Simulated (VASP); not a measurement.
Wanted: the native input for a VASP 6.6.1 run.

- Task: single point
- Functional: PBE
- Potentials or basis: VASP PAW PBE potentials, release 64 (Au, Cr_pv)
- Cutoff: 500 eV
- k mesh: 5 × 5 × 5
- Occupations: gaussian, width 0.0108 eV
- Spin: no spin polarisation
- Dipole correction: no
- Further INCAR settings: ALGO = Normal; EDIFF = 1e-06; NBANDS = 44

The structure of Cr2Au lies in POSCAR:

```
Cr2Au
1.0
    0.0000000000      4.5234460000      4.5234460000
    4.5234460000      0.0000000000      4.5234460000
    4.5234460000      4.5234460000      0.0000000000
Au Cr
2 4
Direct
    0.0000000000      0.0000000000      0.0000000000
    0.2500000000      0.2500000000      0.2500000000
    0.6250000000      0.6250000000      0.6250000000
    0.1250000000      0.6250000000      0.6250000000
    0.6250000000      0.6250000000      0.1250000000
    0.6250000000      0.1250000000      0.6250000000
```

One way to write it, as run:

INCAR

```
  PREC = Accurate
  ENCUT = 500
  EDIFF = 1E-6
  ISMEAR = 0
  SIGMA = 0.0108
  LREAL = F
  LASPH = T
  NELM = 120
  ALGO = Normal
  ISIF = 2
  LWAVE = F
  LCHARG = F
  GGA = PE
  NBANDS = 44
  GGA_COMPAT = F
```

KPOINTS

```
regular mesh
0
Gamma
  5 5 5
```

Potentials or basis: VASP PAW PBE potentials, release 64 (Au, Cr_pv).

Command:

```bash
$ cat potpaw_PBE.64/Au/POTCAR potpaw_PBE.64/Cr_pv/POTCAR > POTCAR
$ mpirun -np 1 vasp_std > vasp.out
```

It gave:

```
Pressure               : -21.8 GPa
Band gap on the k mesh : zero (bands 35 and 36 overlap by 0.37 eV)
```

Caveat: the cell stands under tension; spin-orbit coupling is left out, which moves the levels of the heavy elements; the run has no spin polarisation.

Wall time 2.1 min on 1 thread of Intel Xeon 8481C, with other jobs on the host, peak memory 0.34 GiB.
